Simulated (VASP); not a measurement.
# Ge (I4/mmm) in VASP: single point with PBE

Aim: the single point of Ge with PBE.

Program: VASP 6.6.1. These are calculated values, not measurements. Logs are shortened: lines on timing, memory, paths and dates and some standing lists are left out, and cuts for length are marked.

**1. The cell of the first run**

The structure is tetragonal, space group I4/mmm (No. 139). The conventional cell has a = 7.053 Å, b = 7.053 Å, c = 4.070 Å, α = 90.00°, β = 90.00°, γ = 90.00°. Within 3.3 Å of Ge (site symmetry m2m) lie 4 Ge at 2.49 to 2.52 Å.

The cell was generated, and may not be a known phase.

**2. Single point, PBE**

Contents of INCAR:

```
SYSTEM = Ge
  PREC = Accurate
  ENCUT = 520
  EDIFF = 1E-6
  ISMEAR = 0
  SIGMA = 0.1
  LREAL = .FALSE.
  LASPH = .TRUE.
  NELM = 60
  ALGO = Normal
  ISIF = 2
  LWAVE = .FALSE.
  LCHARG = .TRUE.
  GGA = PE
  LELF = .TRUE.
  LVHAR = .TRUE.
  NBANDS = 36
```

Contents of KPOINTS:

```
Automatic mesh
0
G
  14 14 14
  0 0 0
```

Contents of POSCAR:

```
Ge
1.0
   -3.5266608927      3.5266608927      2.0351755553
    3.5266608927     -3.5266608927      2.0351755553
    3.5266608927      3.5266608927     -2.0351755553
Ge
4
Direct
    0.6784777660      0.6784777660      0.3569555320
    0.3215222340      0.3215222340      0.6430444680
    0.3215222340      0.6784777660      0.0000000000
    0.6784777660      0.3215222340      0.0000000000
```

Potentials or basis: VASP PAW PBE potentials, release 64 (Ge_d).

Launch:

```console
cat potpaw_PBE.64/Ge_d/POTCAR > POTCAR
mpirun -np 1 vasp_std > vasp.out
```

OUTCAR:

```text
SYSTEM = Ge
   PREC = Accurate
   ENCUT = 520
   EDIFF = 1E-6
   ISMEAR = 0
   LREAL = .FALSE.
   LASPH = .TRUE.
   NELM = 60
   ISIF = 2
   GGA = PE

 ion  position               nearest neighbor table
   1  0.678  0.678  0.357-   2 2.49   2 2.49   3 2.52   4 2.52
   2  0.322  0.322  0.643-   1 2.49   1 2.49   4 2.52   3 2.52
   3  0.322  0.678  0.000-   4 2.49   4 2.49   2 2.52   1 2.52
   4  0.678  0.322  0.000-   3 2.49   3 2.49   2 2.52   1 2.52

  LATTYP: Found a body centered tetragonal cell.
 ALAT       =     7.0533217854
 C/A-ratio  =     0.5770828603

  Lattice vectors:

 A1 = (  -3.5266608927,   3.5266608927,   2.0351755553)
 A2 = (   3.5266608927,  -3.5266608927,   2.0351755553)
 A3 = (   3.5266608927,   3.5266608927,  -2.0351755553)

Analysis of symmetry for initial positions (statically):
=====================================================================
 Subroutine PRICEL returns:
 Original cell was already a primitive cell.

 Routine SETGRP: Setting up the symmetry group for a
 body centered tetragonal supercell.

 Subroutine GETGRP returns: Found 16 space group operations
 (whereof 16 operations were pure point group operations)
 out of a pool of 16 trial point group operations.

The static configuration has the point symmetry D_4h.

Analysis of symmetry for dynamics (positions and initial velocities):
=====================================================================
 Subroutine PRICEL returns:
 Original cell was already a primitive cell.

 Routine SETGRP: Setting up the symmetry group for a
 body centered tetragonal supercell.

 Subroutine GETGRP returns: Found 16 space group operations
 (whereof 16 operations were pure point group operations)
 out of a pool of 16 trial point group operations.

The dynamic configuration has the point symmetry D_4h.

 Subroutine INISYM returns: Found 16 space group operations
 (whereof 16 operations are pure point group operations),
 and found     1 'primitive' translations

----------------------------------------------------------------------------------------

                                     Primitive cell

  volume of cell :     101.2487

  direct lattice vectors                    reciprocal lattice vectors
    -3.526660893  3.526660893  2.035175555     0.000000000  0.141777170  0.245679051
     3.526660893 -3.526660893  2.035175555     0.141777170  0.000000000  0.245679051
     3.526660893  3.526660893 -2.035175555     0.141777170  0.141777170  0.000000000

  length of vectors
     5.386707124  5.386707124  5.386707124     0.283652890  0.283652890  0.200503196

  position of ions in fractional coordinates (direct lattice)
     0.678477766  0.678477766  0.356955532
     0.321522234  0.321522234  0.643044468
     0.321522234  0.678477766  0.000000000
     0.678477766  0.321522234  0.000000000

  ion indices of the primitive-cell ions
   primitive index   ion index
                 1           1
                 2           2
                 3           3
                 4           4

----------------------------------------------------------------------------------------

 KPOINTS: Automatic mesh

Automatic generation of k-mesh.
 Grid dimensions read from file:
 generate k-points for:   14   14   14

 Generating k-lattice:

  Cartesian coordinates                     Fractional coordinates (reciprocal lattice)
     0.000000000  0.010126941  0.017548504     0.071428571  0.000000000  0.000000000
     0.010126941  0.000000000  0.017548504     0.000000000  0.071428571  0.000000000
     0.010126941  0.010126941  0.000000000     0.000000000  0.000000000  0.071428571

  Length of vectors
     0.020260921  0.020260921  0.014321657

  Shift w.r.t. Gamma in fractional coordinates (k-lattice)
     0.000000000  0.000000000  0.000000000

 Subroutine IBZKPT returns following result:
 ===========================================

 Found    244 irreducible k-points:

 Following reciprocal coordinates:
            Coordinates               Weight
  0.000000  0.000000  0.000000      1.000000
  0.071429  0.000000 -0.000000      8.000000
  0.142857  0.000000 -0.000000      8.000000
  0.214286  0.000000 -0.000000      8.000000
  0.285714  0.000000 -0.000000      8.000000
  0.357143  0.000000 -0.000000      8.000000
[... 16 lines left out ...]
  0.214286  0.142857 -0.000000     16.000000
  0.285714  0.142857 -0.000000     16.000000
 [... further k-points ...]
   k-points           NKPTS =    244   k-points in BZ     NKDIM =    244   number of bands    NBANDS=     36
   number of dos      NEDOS =    301   number of ions     NIONS =      4
   total plane-waves  NPLWV =  64000
   dimension x,y,z NGX =    40 NGY =   40 NGZ =   40
   dimension x,y,z NGXF=    80 NGYF=   80 NGZF=   80
   ions per type =               4
   NGX,Y,Z   is equivalent  to a cutoff of  12.34, 12.34, 12.34 a.u.
   NGXF,Y,Z  is equivalent  to a cutoff of  24.69, 24.69, 24.69 a.u.
 SYSTEM =  Ge
   PREC   = accura    normal or accurate (medium, high low for compatibility)
   ISTART =      0    job   : 0-new  1-cont  2-samecut
   ICHARG =      2    charge: 1-file 2-atom 10-const
   ISPIN  =      1    spin polarized calculation?
   LNONCOLLINEAR =      F non collinear calculations
   LSORBIT =      F    spin-orbit coupling
   LASPH  =      T    aspherical Exc in radial PAW
   ENCUT  =  520.0 eV  38.22 Ry    6.18 a.u.  10.02 10.02 10.02*2*pi/ulx,y,z
   NELM   =     60;   NELMIN=  2; NELMDL= -5     # of ELM steps
   EDIFF  = 0.1E-05   stopping-criterion for ELM
   LREAL  =      F    real-space projection
   EDIFFG = 0.1E-04   stopping-criterion for IOM
   NSW    =      0    number of steps for IOM
   IBRION =     -1    ionic relax: 0-MD 1-quasi-New 2-CG
   NFREE  =      0    steps in history (QN), initial steepest desc. (CG)
   ISIF   =      2    stress and relaxation
   ISYM   =      2    0-nonsym 1-usesym 2-fastsym
   POTIM  = 0.5000    time-step for ionic-motion
   TEBEG  =    0.0;   TEEND  =   0.0 temperature during run
   PSTRESS=    0.0 pullay stress
   NELECT =      56.0000    total number of electrons
   NUPDOWN=      -1.0000    fix difference up-down
   EMIN   =  10.00;   EMAX   =-10.00  energy-range for DOS
   EFERMI =   0.00;   METHOD = LEGACY
   ISMEAR =     0;   SIGMA  =   0.10  broadening in eV -4-tet -1-fermi 0-gaus
   EFERMI_NEDOS =   21; number of points for ismear=-14 and -15
   IALGO  =     38    algorithm
   IMIX   =      4    mixing-type and parameters
     AMIX     =   0.40;   BMIX     =  1.00
     AMIX_MAG =   1.60;   BMIX_MAG =  1.00
  volume/ion in A,a.u.               =      25.31       170.81
  Fermi-wavevector in a.u.,A,eV,Ry     =   1.343820  2.539451 24.570109  1.805852
  Thomas-Fermi vector in A             =   2.471863
   LORBIT       =      0    0 simple, 1 ext, 2 COOP (PROOUT), +10 PAW based schemes
   GGA     = PE    functional components
   LHFCALC =     F    Hartree Fock is set to
   AEXX    =    0.0000 exact exchange contribution
   IVDW    =     0    specifies the selected vdW correction
   LEPSILON=     F    determine dielectric tensor
   LRPA    =     F    only Hartree local field effects (RPA)
 non-spin polarized calculation
 Gauss-broadening in eV      SIGMA  =   0.10
  energy-cutoff  :      520.00
  volume of cell :      101.25
 maximum number of plane-waves:      2758
   NGX = 19   NGY = 19   NGZ = 19

 number of electron      55.9999997 magnetization

 Free energy of the ion-electron system (eV)
  ---------------------------------------------------
  ext. energy  EPLUGINS =         0.00000000
  ---------------------------------------------------
  free energy    TOTEN  =       -17.73825083 eV

  energy without entropy =      -17.73739119  energy(sigma->0) =      -17.73782101

 E-fermi :   3.9565     XC(G=0):  -9.3148

 val. band max:        3.9417887208   @ k =   0.5000   0.5000   0.5000
 cond. band min:       4.0126531539   @ k =   0.5000   0.5000   0.4286
 fundamental gap:      0.0708644330
 Fermi energy:         3.9565277953

 k-point     1 :       0.0000    0.0000    0.0000
  band No.  band energies     occupation
      1     -20.7538      2.00000
      2     -20.7538      2.00000
      3     -20.7497      2.00000
      4     -20.7494      2.00000
      5     -20.7237      2.00000
      6     -20.7237      2.00000
[... 28 lines left out ...]
     35       9.9045      0.00000
     36      10.7355      0.00000

 k-point     2 :       0.0714    0.0000   -0.0000
  band No.  band energies     occupation
      1     -20.7583      2.00000
      2     -20.7572      2.00000
      3     -20.7519      2.00000
      4     -20.7493      2.00000
      5     -20.7177      2.00000
      6     -20.7176      2.00000
[... 28 lines left out ...]
     35      10.2475      0.00000
     36      10.3342      0.00000

 k-point     3 :       0.1429    0.0000   -0.0000
  band No.  band energies     occupation
      1     -20.7665      2.00000
      2     -20.7620      2.00000
      3     -20.7564      2.00000
      4     -20.7491      2.00000
      5     -20.7068      2.00000
      6     -20.7056      2.00000
[... 28 lines left out ...]
     35       9.9181      0.00000
     36      11.1689      0.00000
[... 742 lines left out ...]
 k-point    23 :       0.2143    0.1429   -0.0000
  band No.  band energies     occupation
      1     -20.7745      2.00000
      2     -20.7678      2.00000
      3     -20.7643      2.00000
      4     -20.7557      2.00000
      5     -20.6888      2.00000
      6     -20.6818      2.00000
[... 28 lines left out ...]
     35      10.5778      0.00000
     36      10.6139      0.00000

 k-point    24 :       0.2857    0.1429   -0.0000
  band No.  band energies     occupation
      1     -20.7759      2.00000
      2     -20.7671      2.00000
      3     -20.7599      2.00000
      4     -20.7569      2.00000
      5     -20.6996      2.00000
      6     -20.6827      2.00000
[... 28 lines left out ...]
     35      10.4715      0.00000
     36      11.6198      0.00000

 [... further k-points ...]

------------------------ aborting loop because EDIFF is reached ----------------------------------------

  FORCE on cell =-STRESS in cart. coord.  units (eV):
  Direction    XX          YY          ZZ          XY          YZ          ZX
  --------------------------------------------------------------------------------------
  -------------------------------------------------------------------------------------
  Total       -0.0225355     -0.0225355     -0.0158400      0.0000000     -0.0000000     -0.0000000
  in kB       -0.3566057     -0.3566057     -0.2506545      0.0000000     -0.0000000     -0.0000000
  external PRESSURE =      -0.3212887 kB  Pullay stress =       0.0000000 kB

 VOLUME and BASIS-vectors are now :
 -----------------------------------------------------------------------------
  energy-cutoff  :      520.00
  volume of cell :      101.25
      direct lattice vectors                 reciprocal lattice vectors
    -3.526660893  3.526660893  2.035175555     0.000000000  0.141777170  0.245679051
     3.526660893 -3.526660893  2.035175555     0.141777170  0.000000000  0.245679051
     3.526660893  3.526660893 -2.035175555     0.141777170  0.141777170  0.000000000

 POSITION                                       TOTAL-FORCE (eV/Angst)
 -----------------------------------------------------------------------------------
      1.25886      1.25886      2.03518         0.000413      0.000413     -0.000000
      2.26780      2.26780      0.00000        -0.000413     -0.000413      0.000000
      1.25886     -1.25886      2.03518         0.000413     -0.000413     -0.000000
     -1.25886      1.25886      2.03518        -0.000413      0.000413      0.000000
 -----------------------------------------------------------------------------------
    total drift:                               -0.000000      0.000000     -0.000000

  FREE ENERGIE OF THE ION-ELECTRON SYSTEM (eV)
  ---------------------------------------------------
  free  energy   TOTEN  =       -17.7382508310 eV

  energy  without entropy=      -17.7373911879  energy(sigma->0) =      -17.73782101
```

Wall time 8.6 min (1 thread of Intel Xeon 6975P-C (Granite Rapids), shared host); peak memory 0.69 GiB.

Results:

- Free energy: -17.7383 eV
- Pressure: 0.0 GPa
- Band gap on the k mesh: zero (bands 28 and 29 overlap by 0.20 eV)

Levels at points of the mesh, in eV from the Fermi level:
| k point | band 24 | band 25 | band 26 | band 27 | band 28 | band 29 | band 30 | band 31 | band 32 | band 33 |
| --- | --- | --- | --- | --- | --- | --- | --- | --- | --- | --- |
| (0.00, 0.00, 0.00) | -6.20 | -3.26 | -1.31 | -1.31 | -0.39 | 0.67 | 0.67 | 1.90 | 2.66 | 2.66 |
| (0.50, 0.00, 0.00) | -6.74 | -3.93 | -3.20 | -2.16 | -1.33 | 1.05 | 1.79 | 3.54 | 3.75 | 3.99 |
| (0.50, 0.50, 0.00) | -5.77 | -2.53 | -1.79 | -1.69 | -1.40 | 0.88 | 1.93 | 1.95 | 3.87 | 4.91 |
| (0.50, 0.50, 0.50) | -4.45 | -2.73 | -0.41 | -0.01 | 0.10 | 0.10 | 0.28 | 3.43 | 4.59 | 4.81 |

Caveat: semilocal functionals underestimate gaps, and a narrow one can read as zero.

The gap in the log of VASP goes by the Fermi energy; the results here count the filled bands.